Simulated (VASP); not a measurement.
# CoPtO2 in VASP: single point with PBEsol

Aim: the single point of CoPtO2 with PBEsol.

Program: VASP 6.6.1. These are calculated values, not measurements. Logs are shortened: lines on timing, memory, paths and dates and some standing lists are left out, and cuts for length are marked.

## Step 1: The cell of the first run

The cell holds a slab with vacuum, 8 atoms: a = 2.810 Å, b = 2.810 Å, c = 24.812 Å, α = 90.00°, β = 90.00°, γ = 120.00°.

## Step 2: Single point, PBEsol

Contents of INCAR:

```
PREC     = Accurate       # precision mode
ENCUT    = 520            # plane-wave cutoff, eV
EDIFF    = 1E-6           # SCF threshold, eV
ISMEAR   = 0              # smearing method
SIGMA    = 0.1            # smearing width, eV
LREAL    = False          # projectors in reciprocal space
LASPH    = True           # aspherical terms in the spheres
NELM     = 120            # most SCF steps
ALGO     = Normal         # electronic algorithm
ISIF     = 2              # what is computed and relaxed
LWAVE    = False          # write WAVECAR
LCHARG   = False          # write CHGCAR
LDIPOL   = True         
IDIPOL   = 3            
DIPOL    = 0.5 0.5 0.490
GGA      = PS             # functional
NBANDS   = 57             # bands
GGA_COMPAT= False        
NELMDL   = -8
```

Contents of KPOINTS:

```
regular mesh
0
Gamma
  12 12 1
```

Contents of POSCAR:

```
CoPtO2
1.0
    2.8101831228      0.0000000000      0.0000000000
   -1.4050915614      2.4336899736      0.0000000000
    0.0000000000      0.0000000000     24.8115356445
O Co Pt
4 2 2
Direct
    0.0000000000      0.0000000000      0.3022787508
    0.6666666667      0.3333333333      0.3799221426
    0.6666666667      0.3333333333      0.5400259525
    0.3333333333      0.6666666667      0.6176693443
    0.3333333333      0.6666666667      0.3411004467
    0.0000000000      0.0000000000      0.5788476484
    0.6666666667      0.3333333333      0.4599740475
    0.3333333333      0.6666666667      0.6977212492
```

Potentials or basis: VASP PAW PBE potentials, release 64 (O, Co_sv, Pt_sv_GW).

On the command line:

```console
cat potpaw_PBE.64/O/POTCAR potpaw_PBE.64/Co_sv/POTCAR potpaw_PBE.64/Pt_sv_GW/POTCAR > POTCAR
mpirun -np 1 vasp_std > vasp.out
```

OUTCAR:

```text
PREC = Accurate
   ENCUT = 520
   EDIFF = 1E-6
   ISMEAR = 0
   LREAL = False
   LASPH = True
   NELM = 120
   ISIF = 2
   GGA = PS
   NELMDL = -8

 ion  position               nearest neighbor table
   1  0.000  0.000  0.302-   5 1.89   5 1.89   5 1.89
   2  0.667  0.333  0.380-   5 1.89   5 1.89   5 1.89   7 1.99
   3  0.667  0.333  0.540-   6 1.89   6 1.89   6 1.89   7 1.99
   4  0.333  0.667  0.618-   6 1.89   6 1.89   6 1.89   8 1.99
   5  0.333  0.667  0.341-   2 1.89   1 1.89   2 1.89   1 1.89   1 1.89   2 1.89
   6  0.000  0.000  0.579-   3 1.89   4 1.89   4 1.89   3 1.89   3 1.89   4 1.89
   7  0.667  0.333  0.460-   2 1.99   3 1.99
   8  0.333  0.667  0.698-   4 1.99

  LATTYP: Found a hexagonal cell.
 ALAT       =     2.8101831228
 C/A-ratio  =     8.8291526069

  Lattice vectors:

 A1 = (   2.8101831228,   0.0000000000,   0.0000000000)
 A2 = (  -1.4050915614,   2.4336899736,   0.0000000000)
 A3 = (   0.0000000000,   0.0000000000,  24.8115356445)

Analysis of symmetry for initial positions (statically):
=====================================================================
 Subroutine PRICEL returns:
 Original cell was already a primitive cell.

 Routine SETGRP: Setting up the symmetry group for a
 hexagonal supercell.

 Subroutine GETGRP returns: Found  6 space group operations
 (whereof  6 operations were pure point group operations)
 out of a pool of 24 trial point group operations.

The static configuration has the point symmetry C_3v.

Analysis of symmetry for dynamics (positions and initial velocities):
=====================================================================
 Subroutine PRICEL returns:
 Original cell was already a primitive cell.

 Routine SETGRP: Setting up the symmetry group for a
 hexagonal supercell.

 Subroutine GETGRP returns: Found  6 space group operations
 (whereof  6 operations were pure point group operations)
 out of a pool of 24 trial point group operations.

The dynamic configuration has the point symmetry C_3v.

 Subroutine INISYM returns: Found  6 space group operations
 (whereof  6 operations are pure point group operations),
 and found     1 'primitive' translations

----------------------------------------------------------------------------------------

                                     Primitive cell

  volume of cell :     169.6889

  direct lattice vectors                    reciprocal lattice vectors
     2.810183123  0.000000000  0.000000000     0.355848696  0.205449340  0.000000000
    -1.405091561  2.433689974  0.000000000     0.000000000  0.410898681  0.000000000
     0.000000000  0.000000000 24.811535645     0.000000000  0.000000000  0.040303833

  length of vectors
     2.810183123  2.810183123 24.811535645     0.410898681  0.410898681  0.040303833

  position of ions in fractional coordinates (direct lattice)
     0.000000000  0.000000000  0.302278751
     0.666666667  0.333333333  0.379922143
     0.666666667  0.333333333  0.540025953
     0.333333333  0.666666667  0.617669344
     0.333333333  0.666666667  0.341100447
     0.000000000  0.000000000  0.578847648
     0.666666667  0.333333333  0.459974047
     0.333333333  0.666666667  0.697721249

  ion indices of the primitive-cell ions
   primitive index   ion index
                 1           1
                 2           2
                 3           3
                 4           4
                 5           5
                 6           6
                 7           7
                 8           8

----------------------------------------------------------------------------------------

 KPOINTS: regular mesh

Automatic generation of k-mesh.
 Grid dimensions read from file:
 generate k-points for:   12   12    1

 Generating k-lattice:

  Cartesian coordinates                     Fractional coordinates (reciprocal lattice)
     0.029654058  0.017120778  0.000000000     0.083333333  0.000000000  0.000000000
     0.000000000  0.034241557  0.000000000     0.000000000  0.083333333  0.000000000
     0.000000000  0.000000000  0.040303833     0.000000000  0.000000000  1.000000000

  Length of vectors
     0.034241557  0.034241557  0.040303833

  Shift w.r.t. Gamma in fractional coordinates (k-lattice)
     0.000000000  0.000000000  0.000000000

 Subroutine IBZKPT returns following result:
 ===========================================

 Found     19 irreducible k-points:

 Following reciprocal coordinates:
            Coordinates               Weight
  0.000000  0.000000  0.000000      1.000000
  0.083333  0.000000  0.000000      6.000000
  0.166667  0.000000  0.000000      6.000000
  0.250000  0.000000  0.000000      6.000000
  0.333333  0.000000  0.000000      6.000000
  0.416667  0.000000  0.000000      6.000000
[... 11 lines left out ...]
  0.333333  0.250000  0.000000     12.000000
  0.333333  0.333333  0.000000      2.000000
   k-points           NKPTS =     19   k-points in BZ     NKDIM =     19   number of bands    NBANDS=     57
   number of dos      NEDOS =    301   number of ions     NIONS =      8
   total plane-waves  NPLWV = 110592
   dimension x,y,z NGX =    24 NGY =   24 NGZ =  192
   dimension x,y,z NGXF=    48 NGYF=   48 NGZF=  384
   ions per type =               4   2   2
   NGX,Y,Z   is equivalent  to a cutoff of  14.20, 14.20, 12.86 a.u.
   NGXF,Y,Z  is equivalent  to a cutoff of  28.40, 28.40, 25.73 a.u.
 SYSTEM =  unknown system
   PREC   = accura    normal or accurate (medium, high low for compatibility)
   ISTART =      0    job   : 0-new  1-cont  2-samecut
   ICHARG =      2    charge: 1-file 2-atom 10-const
   ISPIN  =      1    spin polarized calculation?
   LNONCOLLINEAR =      F non collinear calculations
   LSORBIT =      F    spin-orbit coupling
   LASPH  =      T    aspherical Exc in radial PAW
   ENCUT  =  520.0 eV  38.22 Ry    6.18 a.u.   5.23  5.23 46.13*2*pi/ulx,y,z
   NELM   =    120;   NELMIN=  2; NELMDL= -8     # of ELM steps
   EDIFF  = 0.1E-05   stopping-criterion for ELM
   LREAL  =      F    real-space projection
   EDIFFG = 0.1E-04   stopping-criterion for IOM
   NSW    =      0    number of steps for IOM
   IBRION =     -1    ionic relax: 0-MD 1-quasi-New 2-CG
   NFREE  =      0    steps in history (QN), initial steepest desc. (CG)
   ISIF   =      2    stress and relaxation
   ISYM   =      2    0-nonsym 1-usesym 2-fastsym
   POTIM  = 0.5000    time-step for ionic-motion
   TEBEG  =    0.0;   TEEND  =   0.0 temperature during run
   PSTRESS=    0.0 pullay stress
   NELECT =      94.0000    total number of electrons
   NUPDOWN=      -1.0000    fix difference up-down
   EMIN   =  10.00;   EMAX   =-10.00  energy-range for DOS
   EFERMI =   0.00;   METHOD = LEGACY
   ISMEAR =     0;   SIGMA  =   0.10  broadening in eV -4-tet -1-fermi 0-gaus
   EFERMI_NEDOS =   21; number of points for ismear=-14 and -15
   IALGO  =     38    algorithm
   IMIX   =      4    mixing-type and parameters
     AMIX     =   0.40;   BMIX     =  1.00
     AMIX_MAG =   1.60;   BMIX_MAG =  1.00
  volume/ion in A,a.u.               =      21.21       143.14
  Fermi-wavevector in a.u.,A,eV,Ry     =   1.344517  2.540769 24.595602  1.807726
  Thomas-Fermi vector in A             =   2.472504
   LORBIT       =      0    0 simple, 1 ext, 2 COOP (PROOUT), +10 PAW based schemes
   GGA     = PS    functional components
   LHFCALC =     F    Hartree Fock is set to
   AEXX    =    0.0000 exact exchange contribution
   IVDW    =     0    specifies the selected vdW correction
   LEPSILON=     F    determine dielectric tensor
   LRPA    =     F    only Hartree local field effects (RPA)
 non-spin polarized calculation
 Gauss-broadening in eV      SIGMA  =   0.10
  energy-cutoff  :      520.00
  volume of cell :      169.69
 maximum number of plane-waves:      4612
 NGX is ok and might be reduce to    24
   NGX = 11   NGY = 11   NGZ = 93

 dipolmoment           0.000000      0.000000      1.411379 electrons x Angstroem

 number of electron      94.0000008 magnetization

 dipolmoment           0.000000      0.000000     -0.091193 electrons x Angstroem

 Free energy of the ion-electron system (eV)
  ---------------------------------------------------
  ext. energy  EPLUGINS =         0.00000000
  ---------------------------------------------------
  free energy    TOTEN  =       -55.77465099 eV

  energy without entropy =      -55.72404229  energy(sigma->0) =      -55.74934664

 E-fermi :   0.7400     XC(G=0):  -7.0072

 val. band max:        0.7302010123   @ k =   0.1667   0.0833   0.0000
 cond. band min:       0.7475759394   @ k =   0.4167   0.0000   0.0000
 fundamental gap:      0.0173749271
 Fermi energy:         0.7400157959

 k-point     1 :       0.0000    0.0000    0.0000
  band No.  band energies     occupation
      1     -98.2501      2.00000
      2     -97.7121      2.00000
      3     -94.6563      2.00000
      4     -94.2685      2.00000
      5     -58.0619      2.00000
      6     -58.0619      2.00000
[... 49 lines left out ...]
     56       5.8462      0.00000
     57       6.3396      0.00000

 k-point     2 :       0.0833    0.0000    0.0000
  band No.  band energies     occupation
      1     -98.2490      2.00000
      2     -97.7110      2.00000
      3     -94.6558      2.00000
      4     -94.2679      2.00000
      5     -58.0678      2.00000
      6     -58.0633      2.00000
[... 49 lines left out ...]
     56       6.1834      0.00000
     57       6.6282      0.00000
[... 958 lines left out ...]
     56       8.8537      0.00000
     57      10.5523      0.00000

 k-point    19 :       0.3333    0.3333    0.0000
  band No.  band energies     occupation
      1     -98.2305      2.00000
      2     -97.6924      2.00000
      3     -94.6471      2.00000
      4     -94.2594      2.00000
      5     -58.1211      2.00000
      6     -58.1210      2.00000
[... 49 lines left out ...]
     56       8.4850      0.00000
     57       8.4866      0.00000

------------------------ aborting loop because EDIFF is reached ----------------------------------------

 vacuum level on the upper side and lower side of the slab       (xc-potential included)        -1.385         1.009

  FORCE on cell =-STRESS in cart. coord.  units (eV):
  Direction    XX          YY          ZZ          XY          YZ          ZX
  --------------------------------------------------------------------------------------
  -------------------------------------------------------------------------------------
  Total       -4.1716277     -4.1716277      0.3273486      0.0000000      0.0000000     -0.0000000
  in kB      -39.3878796    -39.3878796      3.0907757      0.0000000      0.0000000     -0.0000000
  external PRESSURE =     -25.2283279 kB  Pullay stress =       0.0000000 kB

 VOLUME and BASIS-vectors are now :
 -----------------------------------------------------------------------------
  energy-cutoff  :      520.00
  volume of cell :      169.69
      direct lattice vectors                 reciprocal lattice vectors
     2.810183123  0.000000000  0.000000000     0.355848696  0.205449340  0.000000000
    -1.405091561  2.433689974  0.000000000     0.000000000  0.410898681  0.000000000
     0.000000000  0.000000000 24.811535645     0.000000000  0.000000000  0.040303833

 POSITION                                       TOTAL-FORCE (eV/Angst)
 -----------------------------------------------------------------------------------
      0.00000      0.00000      7.50000        -0.000000     -0.000000      1.294966
      1.40509      0.81123      9.42645         0.000000     -0.000000      0.292713
      1.40509      0.81123     13.39887        -0.000000     -0.000000     -0.071748
     -0.00000      1.62246     15.32532         0.000000     -0.000000     -0.556395
     -0.00000      1.62246      8.46323        -0.000000      0.000000     -1.614418
      0.00000      0.00000     14.36210         0.000000     -0.000000      0.092784
      1.40509      0.81123     11.41266        -0.000000      0.000000     -0.176755
     -0.00000      1.62246     17.31154         0.000000     -0.000000      0.738853
 -----------------------------------------------------------------------------------
    total drift:                                0.000000      0.000000     -0.002447

  FREE ENERGIE OF THE ION-ELECTRON SYSTEM (eV)
  ---------------------------------------------------
  free  energy   TOTEN  =       -55.7746509950 eV

  energy  without entropy=      -55.7240422894  energy(sigma->0) =      -55.74934664

 vacuum level on the upper side and lower side of the slab         5.852         8.287
```

Run time: 20 min. Hardware: 1 thread of AMD EPYC 9R45 (Zen 5), shared host; peak memory 0.39 GiB.

What came out:

* Free energy: -55.7747 eV
* Largest force: 1.614 eV/Å
* Band gap on the k mesh: zero (bands 47 and 48 overlap by 0.80 eV)

Forces in eV/Å, atoms in the order of the input:
```
O    0.000  0.000  1.295
O    0.000  0.000  0.293
O    0.000  0.000 -0.072
O    0.000  0.000 -0.556
Co   0.000  0.000 -1.614
Co   0.000  0.000  0.093
Pt   0.000  0.000 -0.177
Pt   0.000  0.000  0.739
```

Levels at points of the mesh, in eV from the Fermi level:
```tsv
k point	band 44	band 45	band 46	band 47	band 48	band 49	band 50	band 51
(0.00, 0.00, 0.00)	-1.14	-1.14	-0.70	-0.70	-0.46	-0.03	1.72	1.72
(0.50, 0.00, 0.00)	-0.35	-0.11	-0.07	0.35	0.82	1.56	1.58	2.22
```

Caveat: the PAW data sets were made with another functional, which shifts forces and pressure a little; spin-orbit coupling is left out, which moves the levels of the heavy elements; the run has no spin polarisation; semilocal functionals often make such compounds metallic where correlation or magnetic order opens a gap, which also shifts bond lengths.
